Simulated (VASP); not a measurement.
A run of VASP 6.6.1:

The input INCAR:

```
SYSTEM = NbN
PREC = Accurate
ENCUT = 520
EDIFF = 1E-6
ISMEAR = 0
SIGMA = 0.1
LREAL = .False.
LASPH = .True.
NELM = 200
ALGO = Normal
ISIF = 2
LWAVE = .False.
LCHARG = .False.
ISPIN = 2
MAGMOM = 0 0 0 3
LORBIT = 11
LMAXMIX = 4
LDIPOL = .True.
IDIPOL = 3
DIPOL = 0.5 0.5 0.325
GGA = PE
IVDW = 12
NBANDS = 30
GGA_COMPAT = .False.
NELMDL = -8
```

File KPOINTS:

```
regular mesh
0
Gamma
  9 9 1
  0 0 0
```

The input POSCAR:

```
NbN
1.0
    3.1149508386      0.0000000000      0.0000000000
   -1.5574754193      2.6976265578      0.0000000000
    0.0000000000      0.0000000000     19.2644701029
Nb N
2 2
Direct
    0.3333333333      0.6666666667      0.3251825806
    0.6666666667      0.3333333333      0.2076361290
    0.0000000000      0.0000000000      0.2664093548
    0.4444444444      0.5555555556      0.5021923806
```

Potentials or basis: VASP PAW PBE potentials, release 64 (Nb_sv, N).

The run is started by

```console
$ cat potpaw_PBE.64/Nb_sv/POTCAR potpaw_PBE.64/N/POTCAR > POTCAR
$ mpirun -np 1 vasp_std > vasp.out
```

Hardware: 1 thread of Oxide Virtual Turin-like Processor (shared host).

Problem. Estimate the wall time of this run.

Solution. Wall time 8.6 min on 1 thread of Oxide Virtual Turin-like Processor (shared host), peak memory 0.41 GiB. Counts: scf iterations 31, k points 25.
